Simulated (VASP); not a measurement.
Wanted: the native input for a VASP 6.6.1 run.

| Quantity | Value |
| --- | --- |
| Task | single point |
| Functional | PBE |
| Dispersion | D3(BJ) |
| Potentials or basis | VASP PAW PBE potentials, release 64 (K_sv, Re) |
| Cutoff | 600 eV |
| k mesh | 6 × 6 × 6 |
| Occupations | gaussian, width 0.1 eV |
| Spin | no spin polarisation |
| Dipole correction | no |
| Further INCAR settings | ALGO = Normal; EDIFF = 1e-06; NBANDS = 23 |

The structure of KRe3 lies in POSCAR:

```
KRe3
1.0
    0.0000000000      3.1916982538      3.1916982538
    3.1916982538      0.0000000000      3.1916982538
    3.1916982538      3.1916982538      0.0000000000
K Re
1 3
Direct
    0.0000000000      0.0000000000      0.0000000000
    0.5000000000      0.5000000000      0.5000000000
    0.2500000000      0.2500000000      0.2500000000
    0.7500000000      0.7500000000      0.7500000000
```

The input as run:

INCAR

```
SYSTEM = KRe3
  ALGO = Normal
  EDIFF = 1E-6
  ENCUT = 600
  GGA = PE
  GGA_COMPAT = .False.
  ISIF = 2
  ISMEAR = 0
  IVDW = 12
  LASPH = .True.
  LCHARG = .True.
  LELF = .True.
  LREAL = .False.
  LVHAR = .True.
  LWAVE = .False.
  NBANDS = 23
  NELM = 120
  PREC = Accurate
  SIGMA = 0.1
```

KPOINTS

```
k-points
0
Gamma
  6 6 6
  0 0 0
```

Potentials or basis: VASP PAW PBE potentials, release 64 (K_sv, Re).

Command:

```sh
$ cat potpaw_PBE.64/K_sv/POTCAR potpaw_PBE.64/Re/POTCAR > POTCAR
$ mpirun -np 1 vasp_std > vasp.out
```

It gave:

```
Pressure                   : -2.7 GPa
Band gap on the k mesh     : zero (bands 15 and 16 overlap by 1.94 eV)
Dispersion energy per atom : -0.561 eV
```

Caveat: spin-orbit coupling is left out, which moves the levels of the heavy elements.

Run time: 48 s on 1 thread of Intel Xeon 8481C, on a shared host, peak memory 0.22 GiB.
